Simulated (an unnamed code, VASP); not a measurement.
**Two plane-wave programs on Sn**

```
CELL_PARAMETERS angstrom
0.00000 3.28405 3.28405
3.28405 0.00000 3.28405
3.28405 3.28405 0.00000
ATOMIC_POSITIONS crystal
Sn 0.50000 0.50000 0.50000
Sn 0.75000 0.75000 0.75000
```

Alike in both runs: task single point; functional r2SCAN; k mesh 8 × 8 × 8; occupations methfessel-paxton of order 1, width 0.6 eV; no spin polarisation.

|  | VASP | unnamed code |
| --- | --- | --- |
| version | VASP 6.6.1 | unnamed code |
| potentials or method | VASP PAW PBE potentials, release 64 (Sn_d) | plane waves (500 eV) with PAW, scalar-relativistic |
| plane-wave cutoff (eV) | 520 | 500 |
| valence electrons in the cell | 28 | 28 |

|  | VASP | unnamed code | unnamed code less VASP |
| --- | --- | --- | --- |
| pressure (GPa) | -0.1 | 0.0 | +0.05 |

VASP's potentials were made for PBE, not for r2SCAN. With one functional, cell and mesh, what is left measures potentials, basis and numerics.

Time and hardware:

- unnamed code: 3.2 s of wall time on 2 threads of an Arm Neoverse V1, started by `dft run input.yaml --threads 2 --pin off --max-ram 5120MiB --backend cpu --events-out ev --progress --plain --runs-dir out`.

Each time is that of a single run on a host shared with other jobs, which can slow it. A run may also have computed things that aren't shown. The unnamed code was a development build.
